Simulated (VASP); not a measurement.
# BaB2S2 (P1) in VASP: single point with BLYP

Aim: the single point of BaB2S2 with BLYP.

All numbers are computed with VASP 6.6.1; they aren't measurements. Logs are shortened: lines on timing, memory, paths and dates and some standing lists are left out, and cuts for length are marked.

## (1) The cell of the first run

The typed cell holds 5 atoms: a = 4.218 Å, b = 4.190 Å, c = 6.715 Å, α = 71.50°, β = 71.79°, γ = 90.44°.

## (2) Single point, BLYP

File INCAR:

```
AGGAC = 1.0
AGGAX = 1.0
ALDAC = 0.0
ALDAX = 1.0
ALGO = Normal
EDIFF = 1E-6
ENCUT = 500
GGA = B5
GGA_COMPAT = False
ISIF = 2
ISMEAR = -1
LASPH = True
LCHARG = False
LREAL = False
LWAVE = False
NBANDS = 22
NELM = 120
PREC = Accurate
SIGMA = 0.1
```

File KPOINTS:

```
Automatic mesh
0
Gamma
  5 5 3
  0 0 0.5
```

File POSCAR:

```
BaB2S2
1.0
   -0.0160170000      4.2178480000     -0.0019100000
    4.1894800000     -0.0160170000     -0.0180250000
    2.1126290000      2.1036600000     -6.0168220000
S Ba B
2 1 2
Direct
    0.7675930000      0.2715530000      0.4902480000
    0.2498710000      0.7530630000      0.5081220000
    0.9857510000      0.9973970000      0.9944700000
    0.3134620000      0.3080580000      0.3706890000
    0.6896890000      0.6879240000      0.6218260000
```

Potentials or basis: VASP PAW PBE potentials, release 64 (S, Ba_sv, B).

Launch:

```sh
$ cat potpaw_PBE.64/S/POTCAR potpaw_PBE.64/Ba_sv/POTCAR potpaw_PBE.64/B/POTCAR > POTCAR
$ mpirun -np 1 vasp_std > vasp.out
```

OUTCAR:

```text
EDIFF = 1E-6
   ENCUT = 500
   GGA = B5
   ISIF = 2
   ISMEAR = -1
   LASPH = True
   LREAL = False
   NELM = 120
   PREC = Accurate

 ion  position               nearest neighbor table
   1  0.768  0.272  0.490-   4 2.17   5 2.18   4 2.29   5 2.30   3 3.58   3 3.62   3 3.71   3 3.76

   2  0.250  0.753  0.508-   4 2.19   5 2.20   5 2.23   4 2.31   3 3.58   3 3.61   3 3.69
   3  0.986  0.997  0.994-   1 3.58   2 3.58   2 3.61   1 3.62   2 3.69   1 3.71   1 3.76
   4  0.313  0.308  0.371-   1 2.17   2 2.19   1 2.29   2 2.31
   5  0.690  0.688  0.622-   1 2.18   2 2.20   2 2.23   1 2.30

  LATTYP: Found a triclinic cell.
 ALAT       =     8.9767689154
 B/A-ratio  =     0.4698660380
 C/A-ratio  =     1.3383236239
 COS(alpha) =     0.0008933454
 COS(beta)  =     0.6718010477
 COS(gamma) =     0.7036190452

  Lattice vectors:

 A1 = (  -2.0966120000,  -6.3215080000,   6.0187320000)
 A2 = (   0.0160170000,  -4.2178480000,   0.0019100000)
 A3 = (  -0.0517950000,  -0.0054890000,  12.0137090000)

Analysis of symmetry for initial positions (statically):
=====================================================================
 Subroutine PRICEL returns:
 Original cell was already a primitive cell.

 Routine SETGRP: Setting up the symmetry group for a
 triclinic supercell.

 Subroutine GETGRP returns: Found  1 space group operations
 (whereof  1 operations were pure point group operations)
 out of a pool of  2 trial point group operations.

The static configuration has the point symmetry C_1 .

Analysis of symmetry for dynamics (positions and initial velocities):
=====================================================================
 Subroutine PRICEL returns:
 Original cell was already a primitive cell.

 Routine SETGRP: Setting up the symmetry group for a
 triclinic supercell.

 Subroutine GETGRP returns: Found  1 space group operations
 (whereof  1 operations were pure point group operations)
 out of a pool of  2 trial point group operations.

The dynamic configuration has the point symmetry C_1 .

 Subroutine INISYM returns: Found  1 space group operations
 (whereof  1 operations are pure point group operations),
 and found     1 'primitive' translations

----------------------------------------------------------------------------------------

                                     Primitive cell

  volume of cell :     106.1411

  direct lattice vectors                    reciprocal lattice vectors
    -0.016017000  4.217848000 -0.001910000     0.001265201  0.237130278  0.083352039
     4.189480000 -0.016017000 -0.018025000     0.239059288  0.000945972  0.084269335
     2.112629000  2.103660000 -6.016822000    -0.000716568 -0.000078109 -0.166479606

  length of vectors
     4.217878844  4.189549393  6.714963415     0.251356185  0.253478912  0.166481167

  position of ions in fractional coordinates (direct lattice)
     0.767593000  0.271553000  0.490248000
     0.249871000  0.753063000  0.508122000
     0.985751000  0.997397000  0.994470000
     0.313462000  0.308058000  0.370689000
     0.689689000  0.687924000  0.621826000

  ion indices of the primitive-cell ions
   primitive index   ion index
                 1           1
                 2           2
                 3           3
                 4           4
                 5           5

----------------------------------------------------------------------------------------

 KPOINTS: Automatic mesh

Automatic generation of k-mesh.
 Grid dimensions read from file:
 generate k-points for:    5    5    3

 Generating k-lattice:

  Cartesian coordinates                     Fractional coordinates (reciprocal lattice)
     0.000253040  0.047426056  0.016670408     0.200000000  0.000000000 -0.000000000
     0.047811858  0.000189194  0.016853867     0.000000000  0.200000000 -0.000000000
    -0.000238856 -0.000026036 -0.055493202     0.000000000  0.000000000  0.333333333

  Length of vectors
     0.050271237  0.050695782  0.055493722

  Shift w.r.t. Gamma in fractional coordinates (k-lattice)
     0.000000000  0.000000000  0.500000000

 Subroutine IBZKPT returns following result:
 ===========================================

 Found     38 irreducible k-points:

 Following reciprocal coordinates:
            Coordinates               Weight
  0.000000 -0.000000  0.166667      2.000000
  0.200000  0.000000  0.166667      2.000000
  0.400000  0.000000  0.166667      2.000000
 -0.400000 -0.000000  0.166667      2.000000
 -0.200000 -0.000000  0.166667      2.000000
 -0.000000  0.200000  0.166667      2.000000
[... 16 lines left out ...]
  0.400000 -0.200000  0.166667      2.000000
 -0.400000 -0.200000  0.166667      2.000000
 [... further k-points ...]
   k-points           NKPTS =     38   k-points in BZ     NKDIM =     38   number of bands    NBANDS=     22
   number of dos      NEDOS =    301   number of ions     NIONS =      5
   total plane-waves  NPLWV =  51200
   dimension x,y,z NGX =    32 NGY =   32 NGZ =   50
   dimension x,y,z NGXF=    64 NGYF=   64 NGZF=  100
   ions per type =               2   1   2
   NGX,Y,Z   is equivalent  to a cutoff of  12.61, 12.70, 12.38 a.u.
   NGXF,Y,Z  is equivalent  to a cutoff of  25.23, 25.40, 24.76 a.u.
 SYSTEM =  unknown system
   PREC   = accura    normal or accurate (medium, high low for compatibility)
   ISTART =      0    job   : 0-new  1-cont  2-samecut
   ICHARG =      2    charge: 1-file 2-atom 10-const
   ISPIN  =      1    spin polarized calculation?
   LNONCOLLINEAR =      F non collinear calculations
   LSORBIT =      F    spin-orbit coupling
   LASPH  =      T    aspherical Exc in radial PAW
   ENCUT  =  500.0 eV  36.75 Ry    6.06 a.u.   7.69  7.64 12.24*2*pi/ulx,y,z
   NELM   =    120;   NELMIN=  2; NELMDL= -5     # of ELM steps
   EDIFF  = 0.1E-05   stopping-criterion for ELM
   LREAL  =      F    real-space projection
   EDIFFG = 0.1E-04   stopping-criterion for IOM
   NSW    =      0    number of steps for IOM
   IBRION =     -1    ionic relax: 0-MD 1-quasi-New 2-CG
   NFREE  =      0    steps in history (QN), initial steepest desc. (CG)
   ISIF   =      2    stress and relaxation
   ISYM   =      2    0-nonsym 1-usesym 2-fastsym
   POTIM  = 0.5000    time-step for ionic-motion
   TEBEG  =    0.0;   TEEND  =   0.0 temperature during run
   PSTRESS=    0.0 pullay stress
   NELECT =      28.0000    total number of electrons
   NUPDOWN=      -1.0000    fix difference up-down
   EMIN   =  10.00;   EMAX   =-10.00  energy-range for DOS
   EFERMI =   0.00;   METHOD = LEGACY
   ISMEAR =    -1;   SIGMA  =   0.10  broadening in eV -4-tet -1-fermi 0-gaus
   EFERMI_NEDOS =   21; number of points for ismear=-14 and -15
   IALGO  =     38    algorithm
   IMIX   =      4    mixing-type and parameters
     AMIX     =   0.40;   BMIX     =  1.00
     AMIX_MAG =   1.60;   BMIX_MAG =  1.00
  volume/ion in A,a.u.               =      21.23       143.26
  Fermi-wavevector in a.u.,A,eV,Ry     =   1.049944  1.984107 14.998833  1.102383
  Thomas-Fermi vector in A             =   2.184928
   LORBIT       =      0    0 simple, 1 ext, 2 COOP (PROOUT), +10 PAW based schemes
   GGA     = B5    functional components
   LHFCALC =     F    Hartree Fock is set to
   AEXX    =    0.0000 exact exchange contribution
   IVDW    =     0    specifies the selected vdW correction
   LEPSILON=     F    determine dielectric tensor
   LRPA    =     F    only Hartree local field effects (RPA)
 non-spin polarized calculation
  energy-cutoff  :      500.00
  volume of cell :      106.14
 maximum number of plane-waves:      2708
   NGX = 15   NGY = 15   NGZ = 25

 number of electron      28.0000000 magnetization

 Free energy of the ion-electron system (eV)
  ---------------------------------------------------
  ext. energy  EPLUGINS =         0.00000000
  ---------------------------------------------------
  free energy    TOTEN  =       -18.76021940 eV

  energy without entropy =      -18.71102580  energy(sigma->0) =      -18.73562260

 E-fermi :   4.9275     XC(G=0):  -8.6951

 val. band max:        4.9105148142   @ k =  -0.0000   0.4000   0.5000
 cond. band min:       4.9734731586   @ k =   0.4000   0.0000   0.1667
 fundamental gap:      0.0629583445
 Fermi energy:         4.9274861824

 k-point     1 :       0.0000   -0.0000    0.1667
  band No.  band energies     occupation
      1     -24.3835      2.00000
      2     -11.0875      2.00000
      3      -9.4932      2.00000
      4      -9.3935      2.00000
      5      -9.3862      2.00000
      6      -7.3536      2.00000
[... 14 lines left out ...]
     21       8.8436      0.00000
     22       8.9238      0.00000

 k-point     2 :       0.2000    0.0000    0.1667
  band No.  band energies     occupation
      1     -24.3746      2.00000
      2     -10.8117      2.00000
      3      -9.5565      2.00000
      4      -9.5061      2.00000
      5      -9.3783      2.00000
      6      -7.8624      2.00000
[... 14 lines left out ...]
     21       8.4118      0.00000
     22       8.5021      0.00000

 k-point     3 :       0.4000    0.0000    0.1667
  band No.  band energies     occupation
      1     -24.3599      2.00000
      2     -10.1897      2.00000
      3      -9.6718      2.00000
      4      -9.6190      2.00000
      5      -9.3590      2.00000
      6      -8.8209      2.00000
[... 14 lines left out ...]
     21       8.4112      0.00000
     22       9.0507      0.00000

 k-point     4 :      -0.4000   -0.0000    0.1667
  band No.  band energies     occupation
      1     -24.3598      2.00000
      2     -10.3099      2.00000
      3      -9.7929      2.00000
      4      -9.3621      2.00000
      5      -9.3122      2.00000
      6      -8.8479      2.00000
[... 14 lines left out ...]
     21       8.7850      0.00000
     22       9.3636      0.00000

 k-point     5 :      -0.2000   -0.0000    0.1667
  band No.  band energies     occupation
      1     -24.3744      2.00000
      2     -10.9119      2.00000
      3      -9.5373      2.00000
      4      -9.3840      2.00000
      5      -9.3732      2.00000
      6      -7.8569      2.00000
[... 14 lines left out ...]
     21       8.3313      0.00000
     22       8.6108      0.00000

 k-point     6 :      -0.0000    0.2000    0.1667
  band No.  band energies     occupation
      1     -24.3738      2.00000
      2     -10.8094      2.00000
      3      -9.5522      2.00000
      4      -9.5120      2.00000
      5      -9.3746      2.00000
      6      -7.8752      2.00000
[... 14 lines left out ...]
     21       8.3779      0.00000
     22       8.4949      0.00000

 k-point     7 :       0.2000    0.2000    0.1667
  band No.  band energies     occupation
      1     -24.3648      2.00000
      2     -10.5848      2.00000
      3      -9.5390      2.00000
      4      -9.5178      2.00000
      5      -9.4707      2.00000
      6      -8.1641      2.00000
[... 324 lines left out ...]
      6      -8.8331      2.00000
[... 14 lines left out ...]
     21       8.5062      0.00000
     22       8.9413      0.00000

 k-point    21 :       0.0000   -0.2000    0.1667
  band No.  band energies     occupation
      1     -24.3736      2.00000
      2     -10.9155      2.00000
      3      -9.5529      2.00000
      4      -9.3771      2.00000
      5      -9.3571      2.00000
      6      -7.8607      2.00000
[... 14 lines left out ...]
     21       8.3006      0.00000
     22       8.5488      0.00000

 k-point    22 :       0.2000   -0.2000    0.1667
  band No.  band energies     occupation
      1     -24.3648      2.00000
      2     -10.6493      2.00000
      3      -9.5367      2.00000
      4      -9.5131      2.00000
      5      -9.4088      2.00000
      6      -8.1267      2.00000
[... 14 lines left out ...]
     21       8.2699      0.00000
     22       8.7783      0.00000

 k-point    23 :       0.4000   -0.2000    0.1667
  band No.  band energies     occupation
      1     -24.3503      2.00000
      2     -10.0935      2.00000
      3      -9.6329      2.00000
      4      -9.5695      2.00000
      5      -9.4030      2.00000
      6      -8.8341      2.00000
[... 14 lines left out ...]
     21       8.1810      0.00000
     22       8.8583      0.00000

 k-point    24 :      -0.4000   -0.2000    0.1667
  band No.  band energies     occupation
      1     -24.3501      2.00000
      2     -10.1487      2.00000
      3      -9.7906      2.00000
      4      -9.5322      2.00000
      5      -9.1881      2.00000
      6      -8.8436      2.00000
[... 14 lines left out ...]
     21       8.4058      0.00000
     22       8.6346      0.00000

 [... further k-points ...]

------------------------ aborting loop because EDIFF is reached ----------------------------------------

  FORCE on cell =-STRESS in cart. coord.  units (eV):
  Direction    XX          YY          ZZ          XY          YZ          ZX
  --------------------------------------------------------------------------------------
  -------------------------------------------------------------------------------------
  Total       -2.6823663     -1.8888193     -5.0271555      0.6143803     -0.2190773      0.0255020
  in kB      -40.4897386    -28.5113185    -75.8838228      9.2739382     -3.3069248      0.3849473
  external PRESSURE =     -48.2949600 kB  Pullay stress =       0.0000000 kB

 VOLUME and BASIS-vectors are now :
 -----------------------------------------------------------------------------
  energy-cutoff  :      500.00
  volume of cell :      106.14
      direct lattice vectors                 reciprocal lattice vectors
    -0.016017000  4.217848000 -0.001910000     0.001265201  0.237130278  0.083352039
     4.189480000 -0.016017000 -0.018025000     0.239059288  0.000945972  0.084269335
     2.112629000  2.103660000 -6.016822000    -0.000716568 -0.000078109 -0.166479606

 POSITION                                       TOTAL-FORCE (eV/Angst)
 -----------------------------------------------------------------------------------
      2.16108      4.26456     -2.95610         0.101224      0.125910     -0.202659
      4.22441      2.11077     -3.07133         0.690882      0.456431      0.284821
      6.26373      6.23380     -6.00341        -0.041160     -0.066777     -0.006285
      2.06871      2.09700     -2.23652        -0.339001     -0.360981     -0.319823
      4.18468      4.20610     -3.75513        -0.411945     -0.154583      0.243947
 -----------------------------------------------------------------------------------
    total drift:                               -0.000061     -0.000013     -0.000117

  FREE ENERGIE OF THE ION-ELECTRON SYSTEM (eV)
  ---------------------------------------------------
  free  energy   TOTEN  =       -18.7602193986 eV

  energy  without entropy=      -18.7110258021  energy(sigma->0) =      -18.73562260
```

It used 88 s of CPU time on 1 thread of Intel(R) Xeon(R) Processor (Emerald Rapids) (shared host).

What came out:

```yaml
Free_energy: -18.7602 eV
Pressure: -4.8 GPa
Largest_force: 0.876 eV/Å
Band_gap_on_the_k_mesh: zero (bands 14 and 15 overlap by 0.65 eV)
```

Forces on the atoms (eV/Å):
```
S    0.101  0.126 -0.203
S    0.691  0.456  0.285
Ba  -0.041 -0.067 -0.006
B   -0.339 -0.361 -0.320
B   -0.412 -0.155  0.244
```

Caveat: the cell stands under tension; the PAW data sets were made with another functional, which shifts forces and pressure a little; spin-orbit coupling is left out, which moves the levels of the heavy elements.

The gap in the log of VASP goes by the Fermi energy; the results here count the filled bands.